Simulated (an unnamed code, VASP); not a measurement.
# GaBSb2: VASP beside the unnamed code

The input INCAR:

```
SYSTEM = GaBSb2
  PREC = Accurate
  ENCUT = 520
  EDIFF = 1E-7
  ISMEAR = -1
  SIGMA = 0.02
  LREAL = .FALSE.
  LASPH = .TRUE.
  NELM = 80
  ALGO = Normal
  ISIF = 2
  LWAVE = .FALSE.
  LCHARG = .TRUE.
  GGA = PE
  LELF = .TRUE.
  LVHAR = .TRUE.
  NBANDS = 21
```

KPOINTS

```
regular mesh
0
G
  6 6 4
  0 0 0
```

Contents of POSCAR:

```
GaBSb2
1.0
    3.9394419686      0.0000000000      0.0000000000
    0.0000000000      3.9394419686      0.0000000000
    0.0000000000      0.0000000000      5.7409124665
B Sb Ga
1 2 1
Direct
    0.0000000000      0.0000000000      0.0000000000
    0.0000000000      0.5000000000      0.2147629553
    0.5000000000      0.0000000000      0.7852370447
    0.5000000000      0.5000000000      0.5000000000
```

Input for the unnamed code:

```yaml
crystal:
  lattice:
    - [3.9394419686, 0.0, 0.0]
    - [0.0, 3.9394419686, 0.0]
    - [0.0, 0.0, 5.7409124665]
  atoms:
    - { symbol: B, position: [0.0, 0.0, 0.0] }
    - { symbol: Sb, position: [0.0, 0.5, 0.2147629553] }
    - { symbol: Ga, position: [0.5, 0.5, 0.5] }
    - { symbol: Sb, position: [0.5, 0.0, 0.7852370447] }
kpoints:
  mp_grid: { grid: [6, 6, 4] }
hamiltonian:
  xc: pbe
scf:
  occupations: { method: fermi_dirac, width: 0.02 }
  n_extra_bands: 5
output:
  forces: true
  stress: true
  eigenvalues: true
```

Alike in both runs: task single point; functional PBE; k mesh 6 × 6 × 4; occupations fermi-dirac, width 0.02 eV; no spin polarisation.

|  | VASP | unnamed code |
| --- | --- | --- |
| version | VASP 6.6.1 | unnamed code |
| potentials or method | VASP PAW PBE potentials, release 64 (B, Sb, Ga_d) | plane waves, PAW |
| plane-wave cutoff (eV) | 520 | 420 |
| valence electrons in the cell | 26 | 46 |

The unnamed code gave:

- pressure (GPa): 4.6
- rms of the force components (eV/Å): 0.014

Question: Estimate VASP's values.

Answer: Pressure (GPa): 4.8; rms of the force components (eV/Å): 0.004.

The functional is the same, so the differences come from potentials, cutoffs and numerics. VASP's potentials hold 26 valence electrons a cell and the unnamed code's 46, so a difference there can come from the potentials and not from the codes.

Neither program's run includes spin-orbit coupling.

Cost of the runs:

|  | VASP | unnamed code |
| --- | --- | --- |
| wall time | not given | 3.2 s |
| run on | 1 core | 2 threads |
| processor | Intel Xeon 8259CL | Arm Neoverse V2 |
| launch command | `mpirun -np 1 vasp_std > vasp.out` | `dft run input.yaml --threads 2 --pin off --max-ram 2764MiB --backend cpu --events-out ev --progress --plain --runs-dir out` |

Each time is that of a single run on a shared host, so it is rough. A time includes anything else that the run computed. The unnamed code was a development build. These times show the scale of the cost.
